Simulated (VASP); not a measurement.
# Os (Fm-3m) in VASP: notebook

The runs below take Os through electric field gradients, with PBE.

All numbers are computed with VASP 6.6.1; they aren't measurements. Logs are shortened: lines on timing, memory, paths and dates and some standing lists are left out, and cuts for length are marked.

## Step 1: The cell of the first run

Symmetry: Fm-3m, No. 225, cubic system. The conventional cell has a = 3.856 Å, b = 3.856 Å, c = 3.856 Å, α = 90.00°, β = 90.00°, γ = 90.00°. Within 3.6 Å of Os (site symmetry m-3m) lie 12 Os at 2.73 Å.

## Step 2: Electric field gradients, PBE

The input, INCAR:

```
SYSTEM = Os
PREC = Accurate ; ENCUT = 520
EDIFF = 1E-8 ; ISMEAR = -1
SIGMA = 0.05 ; LREAL = .False.
LASPH = .True. ; NELM = 100
ALGO = Normal ; ISIF = 2
LWAVE = .False. ; LCHARG = .False.
GGA = PE ; LEFG = .True.
NBANDS = 10
```

The input, KPOINTS:

```
Automatic mesh
0
Gamma
  17 17 17
  0 0 0
```

The input, POSCAR:

```
Os
1.0
    0.0000000000      1.9282488705      1.9282488705
    1.9282488705      0.0000000000      1.9282488705
    1.9282488705      1.9282488705      0.0000000000
Os
1
Direct
    0.0000000000      0.0000000000      0.0000000000
```

Potentials or basis: VASP PAW PBE potentials, release 64 (Os).

The run is started by

```bash
$ cat potpaw_PBE.64/Os/POTCAR > POTCAR
$ mpirun -np 1 vasp_std > vasp.out
```

OUTCAR:

```text
SYSTEM = Os
   PREC = Accurate
   ENCUT = 520
   EDIFF = 1E-8
   ISMEAR = -1
   LREAL = .False.
   LASPH = .True.
   NELM = 100
   ISIF = 2
   GGA = PE

 ion  position               nearest neighbor table
   1  0.000  0.000  0.000-

  LATTYP: Found a face centered cubic cell.
 ALAT       =     3.8564977410

  Lattice vectors:

 A1 = (   0.0000000000,   1.9282488705,   1.9282488705)
 A2 = (   1.9282488705,   0.0000000000,   1.9282488705)
 A3 = (   1.9282488705,   1.9282488705,   0.0000000000)

Analysis of symmetry for initial positions (statically):
=====================================================================
 Subroutine PRICEL returns:
 Original cell was already a primitive cell.

 Routine SETGRP: Setting up the symmetry group for a
 face centered cubic supercell.

 Subroutine GETGRP returns: Found 48 space group operations
 (whereof 48 operations were pure point group operations)
 out of a pool of 48 trial point group operations.

The static configuration has the point symmetry O_h .

Analysis of symmetry for dynamics (positions and initial velocities):
=====================================================================
 Subroutine PRICEL returns:
 Original cell was already a primitive cell.

 Routine SETGRP: Setting up the symmetry group for a
 face centered cubic supercell.

 Subroutine GETGRP returns: Found 48 space group operations
 (whereof 48 operations were pure point group operations)
 out of a pool of 48 trial point group operations.

The dynamic configuration has the point symmetry O_h .

 Subroutine INISYM returns: Found 48 space group operations
 (whereof 48 operations are pure point group operations),
 and found     1 'primitive' translations

----------------------------------------------------------------------------------------

                                     Primitive cell

  volume of cell :      14.3390

  direct lattice vectors                    reciprocal lattice vectors
     0.000000000  1.928248871  1.928248871    -0.259302628  0.259302628  0.259302628
     1.928248871  0.000000000  1.928248871     0.259302628 -0.259302628  0.259302628
[... 122 lines left out ...]
 Free energy of the ion-electron system (eV)
  ---------------------------------------------------
  ext. energy  EPLUGINS =         0.00000000
  ---------------------------------------------------
  free energy    TOTEN  =       -11.10924863 eV

  energy without entropy =      -11.09979908  energy(sigma->0) =      -11.10452386

 E-fermi :   8.9816     XC(G=0): -13.9140

 val. band max:        8.9761371227   @ k =   0.4118   0.2941   0.0588
 cond. band min:       8.9845679665   @ k =   0.4706   0.2941   0.0000
 fundamental gap:      0.0084308438
 Fermi energy:         8.9816164972

 k-point     1 :       0.0000    0.0000    0.0000
  band No.  band energies     occupation
      1      -1.6245      2.00000
      2       6.0828      2.00000
      3       6.0828      2.00000
      4       6.0828      2.00000
      5       9.0208      0.62690
      6       9.0208      0.62690
      7      23.2453      0.00000
      8      28.9217      0.00000
      9      28.9217      0.00000
     10      28.9217      0.00000
[... 287 lines left out ...]
 k-point    24 :      -0.1176    0.0588    0.0000
  band No.  band energies     occupation
      1      -0.6701      2.00000
      2       5.5421      2.00000
      3       6.4716      2.00000
      4       6.5001      2.00000
      5       8.5182      1.99981
      6       9.0981      0.17755
      7      24.8972      0.00000
      8      26.0893      0.00000
      9      29.6736      0.00000
     10      31.0819      0.00000

 [... further k-points ...]

------------------------ aborting loop because EDIFF is reached ----------------------------------------

  FORCE on cell =-STRESS in cart. coord.  units (eV):
  Direction    XX          YY          ZZ          XY          YZ          ZX
  --------------------------------------------------------------------------------------
  -------------------------------------------------------------------------------------
  Total       -0.0097810     -0.0097810     -0.0097810      0.0000000     -0.0000000     -0.0000000
  in kB       -1.0928868     -1.0928868     -1.0928868      0.0000000     -0.0000000     -0.0000000
  external PRESSURE =      -1.0928868 kB  Pullay stress =       0.0000000 kB

 VOLUME and BASIS-vectors are now :
 -----------------------------------------------------------------------------
  energy-cutoff  :      520.00
  volume of cell :       14.34
      direct lattice vectors                 reciprocal lattice vectors
     0.000000000  1.928248871  1.928248871    -0.259302628  0.259302628  0.259302628
     1.928248871  0.000000000  1.928248871     0.259302628 -0.259302628  0.259302628
     1.928248871  1.928248871  0.000000000     0.259302628  0.259302628 -0.259302628

 POSITION                                       TOTAL-FORCE (eV/Angst)
 -----------------------------------------------------------------------------------
      0.00000      0.00000      0.00000         0.000000      0.000000      0.000000
 -----------------------------------------------------------------------------------
    total drift:                                0.000000      0.000000      0.000000

  FREE ENERGIE OF THE ION-ELECTRON SYSTEM (eV)
  ---------------------------------------------------
  free  energy   TOTEN  =       -11.1092486348 eV

  energy  without entropy=      -11.0997990822  energy(sigma->0) =      -11.10452386

 Electric field gradients (V/A^2)
---------------------------------------------------------------------
 ion       V_xx      V_yy      V_zz      V_xy      V_xz      V_yz
---------------------------------------------------------------------
   1       0.000     0.000     0.000    -0.000    -0.000    -0.000
---------------------------------------------------------------------

 Electric field gradients after diagonalization (V/A^2)
 (convention: |V_zz| > |V_xx| > |V_yy|)
----------------------------------------------------------------------
 ion       V_xx      V_yy      V_zz     asymmetry (V_yy - V_xx)/ V_zz
----------------------------------------------------------------------
   1       0.000     0.000    -0.000       0.000
----------------------------------------------------------------------

           NMR quadrupolar parameters

 Cq : quadrupolar parameter    Cq=e*Q*V_zz/h
 eta: asymmetry parameters     (V_yy - V_xx)/ V_zz
 Q  : nuclear electric quadrupole moment in mb (millibarn)
----------------------------------------------------------------------
 ion       Cq(MHz)       eta       Q (mb)
----------------------------------------------------------------------
   1      -0.000       0.000       1.000
----------------------------------------------------------------------
```

stdout:

```text
POSCAR found type information on POSCAR Os
 POSCAR found :  1 types and       1 ions
 scaLAPACK will be used
 LDA part: xc-table for (Slater+PW92), standard interpolation
 POSCAR, INCAR and KPOINTS ok, starting setup
 FFT: planning ... GRIDC
 FFT: planning ... GRID_SOFT
 FFT: planning ... GRID
 WAVECAR not read
 entering main loop
ion   1
```

Run time: 16 s. Hardware: 1 thread of Intel Xeon Platinum 8259CL at 2.50GHz (Skylake/Cascade Lake), shared host; peak memory 0.14 GiB.

What came out:

- Free energy: -11.1092 eV
- Pressure: -0.1 GPa
- Band gap on the k mesh: zero (band 4 reaches 11.28 eV, above the bottom of band 5 at 7.51 eV)

Levels at points of the mesh, in eV from the Fermi level:
```csv
k point,band 1,band 2,band 3,band 4,band 5,band 6,band 7,band 8,band 9
"(0.00, 0.00, 0.00)",-10.61,-2.90,-2.90,-2.90,0.04,0.04,14.26,19.94,19.94
```

Caveat: without QUAD_EFG the Cq values of the log hold for a quadrupole moment of 1 mb, not for the nuclei; spin-orbit coupling is left out, which moves the levels of the heavy elements.

## Step 3: Electric field gradients, PBE (volume scaled by 1.03)

The input, INCAR:

```
SYSTEM = Os
PREC = Accurate
ENCUT = 520
EDIFF = 1E-8
ISMEAR = -1
SIGMA = 0.05
LREAL = .False.
LASPH = .True.
NELM = 80
ALGO = Normal
ISIF = 2
LWAVE = .False.
LCHARG = .False.
GGA = PE
LEFG = .True.
NBANDS = 10
```

KPOINTS is that of step 2.

The input, POSCAR:

```
Os
1.0
    0.0000000000      1.9473416852      1.9473416852
    1.9473416852      0.0000000000      1.9473416852
    1.9473416852      1.9473416852      0.0000000000
Os
1
Direct
    0.0000000000      0.0000000000      0.0000000000
```

Potentials or basis: VASP PAW PBE potentials, release 64 (Os).

The run is started by

```bash
$ cat potpaw_PBE.64/Os/POTCAR > POTCAR
$ mpirun -np 1 vasp_std > vasp.out
```

OUTCAR:

```text
SYSTEM = Os
   PREC = Accurate
   ENCUT = 520
   EDIFF = 1E-8
   ISMEAR = -1
   LREAL = .False.
   LASPH = .True.
   NELM = 80
   ISIF = 2
   GGA = PE

 ion  position               nearest neighbor table
   1  0.000  0.000  0.000-

  LATTYP: Found a face centered cubic cell.
 ALAT       =     3.8946833704

  Lattice vectors:

 A1 = (   0.0000000000,   1.9473416852,   1.9473416852)
 A2 = (   1.9473416852,   0.0000000000,   1.9473416852)
 A3 = (   1.9473416852,   1.9473416852,   0.0000000000)

Analysis of symmetry for initial positions (statically):
=====================================================================
 Subroutine PRICEL returns:
 Original cell was already a primitive cell.

 Routine SETGRP: Setting up the symmetry group for a
 face centered cubic supercell.

 Subroutine GETGRP returns: Found 48 space group operations
 (whereof 48 operations were pure point group operations)
 out of a pool of 48 trial point group operations.

The static configuration has the point symmetry O_h .

Analysis of symmetry for dynamics (positions and initial velocities):
=====================================================================
 Subroutine PRICEL returns:
 Original cell was already a primitive cell.

 Routine SETGRP: Setting up the symmetry group for a
 face centered cubic supercell.

 Subroutine GETGRP returns: Found 48 space group operations
 (whereof 48 operations were pure point group operations)
 out of a pool of 48 trial point group operations.

The dynamic configuration has the point symmetry O_h .

 Subroutine INISYM returns: Found 48 space group operations
 (whereof 48 operations are pure point group operations),
 and found     1 'primitive' translations

----------------------------------------------------------------------------------------

                                     Primitive cell

  volume of cell :      14.7692

  direct lattice vectors                    reciprocal lattice vectors
     0.000000000  1.947341685  1.947341685    -0.256760282  0.256760282  0.256760282
     1.947341685  0.000000000  1.947341685     0.256760282 -0.256760282  0.256760282
     1.947341685  1.947341685  0.000000000     0.256760282  0.256760282 -0.256760282

  length of vectors
     2.753957022  2.753957022  2.753957022     0.444721854  0.444721854  0.444721854

  position of ions in fractional coordinates (direct lattice)
     0.000000000  0.000000000  0.000000000

  ion indices of the primitive-cell ions
   primitive index   ion index
                 1           1

----------------------------------------------------------------------------------------

 KPOINTS: Automatic mesh

Automatic generation of k-mesh.
 Grid dimensions read from file:
 generate k-points for:   17   17   17

[... 69 lines left out ...]
   ISIF   =      2    stress and relaxation
   ISYM   =      2    0-nonsym 1-usesym 2-fastsym
   POTIM  = 0.5000    time-step for ionic-motion
   TEBEG  =    0.0;   TEEND  =   0.0 temperature during run
   PSTRESS=    0.0 pullay stress
   NELECT =       8.0000    total number of electrons
   NUPDOWN=      -1.0000    fix difference up-down
   EMIN   =  10.00;   EMAX   =-10.00  energy-range for DOS
   EFERMI =   0.00;   METHOD = LEGACY
   ISMEAR =    -1;   SIGMA  =   0.05  broadening in eV -4-tet -1-fermi 0-gaus
   EFERMI_NEDOS =   21; number of points for ismear=-14 and -15
   IALGO  =     38    algorithm
   IMIX   =      4    mixing-type and parameters
     AMIX     =   0.40;   BMIX     =  1.00
     AMIX_MAG =   1.60;   BMIX_MAG =  1.00
  volume/ion in A,a.u.               =      14.77        99.67
  Fermi-wavevector in a.u.,A,eV,Ry     =   1.334502  2.521844 24.230567  1.780896
  Thomas-Fermi vector in A             =   2.463279
   LORBIT       =      0    0 simple, 1 ext, 2 COOP (PROOUT), +10 PAW based schemes
   GGA     = PE    functional components
   LHFCALC =     F    Hartree Fock is set to
   AEXX    =    0.0000 exact exchange contribution
   IVDW    =     0    specifies the selected vdW correction
   LEPSILON=     F    determine dielectric tensor
   LRPA    =     F    only Hartree local field effects (RPA)
 non-spin polarized calculation
  energy-cutoff  :      520.00
  volume of cell :       14.77
 maximum number of plane-waves:       411
   NGX = 11   NGY = 11   NGZ = 11

 number of electron       8.0000001 magnetization

 Free energy of the ion-electron system (eV)
  ---------------------------------------------------
  ext. energy  EPLUGINS =         0.00000000
  ---------------------------------------------------
  free energy    TOTEN  =       -11.09422604 eV

  energy without entropy =      -11.08438572  energy(sigma->0) =      -11.08930588

 E-fermi :   8.5505     XC(G=0): -13.7444

 val. band max:        8.5448933836   @ k =   0.4118   0.2941   0.0588
 cond. band min:       8.5550175233   @ k =   0.4706   0.2941   0.0000
 fundamental gap:      0.0101241397
 Fermi energy:         8.5504673042

 k-point     1 :       0.0000    0.0000    0.0000
  band No.  band energies     occupation
      1      -1.7917      2.00000
      2       5.7759      2.00000
      3       5.7759      2.00000
      4       5.7759      2.00000
      5       8.5798      0.71445
      6       8.5798      0.71445
      7      22.8276      0.00000
      8      28.3299      0.00000
      9      28.3299      0.00000
     10      28.3299      0.00000
[... 287 lines left out ...]
 k-point    24 :      -0.1176    0.0588    0.0000
  band No.  band energies     occupation
      1      -0.8664      2.00000
      2       5.2602      2.00000
      3       6.1495      2.00000
      4       6.1756      2.00000
      5       8.1063      1.99972
      6       8.6568      0.21314
      7      24.4109      0.00000
      8      25.5162      0.00000
      9      29.0130      0.00000
     10      30.4118      0.00000

 [... further k-points ...]

------------------------ aborting loop because EDIFF is reached ----------------------------------------

  FORCE on cell =-STRESS in cart. coord.  units (eV):
  Direction    XX          YY          ZZ          XY          YZ          ZX
  --------------------------------------------------------------------------------------
  -------------------------------------------------------------------------------------
  Total       -1.0164716     -1.0164716     -1.0164716      0.0000000     -0.0000000      0.0000000
  in kB     -110.2679689   -110.2679689   -110.2679689      0.0000000     -0.0000000      0.0000000
  external PRESSURE =    -110.2679689 kB  Pullay stress =       0.0000000 kB

 VOLUME and BASIS-vectors are now :
 -----------------------------------------------------------------------------
  energy-cutoff  :      520.00
  volume of cell :       14.77
      direct lattice vectors                 reciprocal lattice vectors
     0.000000000  1.947341685  1.947341685    -0.256760282  0.256760282  0.256760282
     1.947341685  0.000000000  1.947341685     0.256760282 -0.256760282  0.256760282
     1.947341685  1.947341685  0.000000000     0.256760282  0.256760282 -0.256760282

 POSITION                                       TOTAL-FORCE (eV/Angst)
 -----------------------------------------------------------------------------------
      0.00000      0.00000      0.00000         0.000000      0.000000      0.000000
 -----------------------------------------------------------------------------------
    total drift:                                0.000000     -0.000000     -0.000000

  FREE ENERGIE OF THE ION-ELECTRON SYSTEM (eV)
  ---------------------------------------------------
  free  energy   TOTEN  =       -11.0942260434 eV

  energy  without entropy=      -11.0843857183  energy(sigma->0) =      -11.08930588

 Electric field gradients (V/A^2)
---------------------------------------------------------------------
 ion       V_xx      V_yy      V_zz      V_xy      V_xz      V_yz
---------------------------------------------------------------------
   1       0.000    -0.000    -0.000    -0.000    -0.000    -0.000
---------------------------------------------------------------------

 Electric field gradients after diagonalization (V/A^2)
 (convention: |V_zz| > |V_xx| > |V_yy|)
----------------------------------------------------------------------
 ion       V_xx      V_yy      V_zz     asymmetry (V_yy - V_xx)/ V_zz
----------------------------------------------------------------------
   1       0.000     0.000    -0.000       0.000
----------------------------------------------------------------------

           NMR quadrupolar parameters

 Cq : quadrupolar parameter    Cq=e*Q*V_zz/h
 eta: asymmetry parameters     (V_yy - V_xx)/ V_zz
 Q  : nuclear electric quadrupole moment in mb (millibarn)
----------------------------------------------------------------------
 ion       Cq(MHz)       eta       Q (mb)
----------------------------------------------------------------------
   1      -0.000       0.000       1.000
----------------------------------------------------------------------
```

stdout:

```text
POSCAR found type information on POSCAR Os
 POSCAR found :  1 types and       1 ions
 scaLAPACK will be used
 LDA part: xc-table for (Slater+PW92), standard interpolation
 POSCAR, INCAR and KPOINTS ok, starting setup
 FFT: planning ... GRIDC
 FFT: planning ... GRID_SOFT
 FFT: planning ... GRID
 WAVECAR not read
 entering main loop
ion   1
```

It took 15 s on 1 thread of Intel Xeon Platinum 8259CL at 2.50GHz (Skylake/Cascade Lake), shared host; peak memory 0.14 GiB.

What came out:

* Free energy: -11.0942 eV
* Pressure: -11.0 GPa
* Band gap on the k mesh: zero (band 4 reaches 10.73 eV, above the bottom of band 5 at 7.14 eV)

Levels at points of the mesh, in eV from the Fermi level:
```
           k point  band 2  band 3  band 4  band 5  band 6  band 7
(0.00, 0.00, 0.00)   -2.77   -2.77   -2.77    0.03    0.03   14.28
```

Caveat: without QUAD_EFG the Cq values of the log hold for a quadrupole moment of 1 mb, not for the nuclei; spin-orbit coupling is left out, which moves the levels of the heavy elements.

(Part 1 of 2 ends here.)
